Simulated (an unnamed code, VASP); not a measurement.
# Two plane-wave programs on CdS

The input POSCAR:

```
CdS
1.0
    0.0000000000      2.9098226946      2.9816746225
    2.9098226946      0.0000000000      2.9816746225
    2.9098226946      2.9098226946      0.0000000000
Cd S
1 1
Direct
    0.0000000000      0.0000000000      0.0000000000
    0.2500000000      0.2500000000      0.2500000000
```

The input INCAR.step1:

```
SYSTEM = CdS
PREC = Accurate
ENCUT = 520
ISMEAR = -1
SIGMA = 0.02
LREAL = .FALSE.
LASPH = .TRUE.
NELM = 150
MAGMOM = 0 0 0 0 0 0
LSORBIT = .TRUE.
GGA_COMPAT = .FALSE.
NBANDS = 30
GGA = PE
ALGO = Normal
EDIFF = 1E-4
LWAVE = .TRUE.
LCHARG = .FALSE.
```

INCAR.step2

```
SYSTEM = CdS
PREC = Accurate
ENCUT = 520
EDIFF = 1E-6
ISMEAR = -1
SIGMA = 0.02
LREAL = .FALSE.
LASPH = .TRUE.
NELM = 150
ALGO = Normal
ISIF = 2
LWAVE = .FALSE.
LCHARG = .TRUE.
MAGMOM = 0 0 0 0 0 0
LORBIT = 11
LSORBIT = .TRUE.
GGA_COMPAT = .FALSE.
LORBMOM = .TRUE.
METAGGA = R2SCAN
LMIXTAU = .TRUE.
LVHAR = .TRUE.
NBANDS = 30
ISTART = 1
```

The input KPOINTS:

```
regular mesh
0
G
  8 8 8
  0 0 0
```

Input for the unnamed code:

```yaml
crystal:
  lattice:
    - [0.0, 2.9098226946, 2.9816746225]
    - [2.9098226946, 0.0, 2.9816746225]
    - [2.9098226946, 2.9098226946, 0.0]
  atoms:
    - { symbol: Cd, position: [0.0, 0.0, 0.0] }
    - { symbol: S, position: [0.25, 0.25, 0.25] }
kpoints:
  mp_grid: { grid: [8, 8, 8] }
  band_path:
    path:
      - [0.0, 0.0, 0.0]
      - [-0.5, -0.5, 0.0]
      - [-0.375, -0.375, 0.25]
      - [-0.375, 0.0, 0.375]
      - [0.0, 0.0, 0.5]
      - [-0.5, -0.25, 0.25]
    npoints: 1
hamiltonian:
  xc: r2scan
scf:
  occupations: { method: fermi_dirac, width: 0.02 }
  n_extra_bands: 8
magnetization:
  noncollinear: true
  spin_orbit: true
output:
  forces: true
  stress: true
  eigenvalues: true
```

Change from the starting cell: epitaxial_xy strain -1.0%.

Alike in both runs: task single point; functional r2SCAN; k mesh 8 × 8 × 8; occupations fermi-dirac, width 0.02 eV; non-collinear spin, spin-orbit coupling.

|  | VASP | unnamed code |
| --- | --- | --- |
| version | VASP 6.6.1 | unnamed code |
| potentials or method | VASP PAW PBE potentials, release 64 (Cd, S) | plane waves, PAW |
| plane-wave cutoff (eV) | 520 | 500 |
| valence electrons in the cell | 18 | 26 |

|  | VASP | unnamed code | unnamed code less VASP |
| --- | --- | --- | --- |
| pressure (GPa) | 0.6 | 0.3 | -0.34 |
| traceless stress, the component that is largest in VASP (GPa) | -0.31 | -0.32 | -0.005 |

VASP's potentials were made for PBE, not for r2SCAN. VASP's potentials hold 18 valence electrons a cell and the unnamed code's 26, so a difference there can come from the potentials and not from the codes.

Time and hardware:

- unnamed code: 9.9 s of wall time on 1 NVIDIA H100 GPU, with 2 threads of an AMD EPYC 7R13 (Zen 3).

Each run was timed once on a shared host, so it is rough. A run may also have computed things that aren't shown. The unnamed code was a development build. These times show the scale of the cost.
